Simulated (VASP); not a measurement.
Te2Mo, 3 atoms in the cell. The cell holds a slab with vacuum, 3 atoms: a = 3.561 Å, b = 3.561 Å, c = 31.534 Å, α = 90.00°, β = 90.00°, γ = 120.00°. 

```yaml
Program: VASP 6.6.1
Task: single point
Functional: PBE
Potentials_or_basis: VASP PAW PBE potentials, release 64 (Mo_sv, Te)
Cutoff: 520 eV
k_mesh: 12 × 12 × 1
Occupations: fermi-dirac, width 0.02 eV
Spin: no spin polarisation
Dipole_correction: yes
Further_INCAR_settings: ALGO = Normal; EDIFF = 1e-07; NBANDS = 20
```

Potentials or basis: VASP PAW PBE potentials, release 64 (Mo_sv, Te).

Run with:

```console
$ cat potpaw_PBE.64/Mo_sv/POTCAR potpaw_PBE.64/Te/POTCAR > POTCAR
$ mpirun -np 1 vasp_std > vasp.out
```

Hardware: 1 thread of Intel(R) Xeon(R) 6975P-C (Granite Rapids), on a shared host.

Estimate the wall time of this run.

Wall time 120 s on 1 thread of Intel(R) Xeon(R) 6975P-C (Granite Rapids), on a shared host, peak memory 0.53 GiB. Counts: scf iterations 26, k points 19.
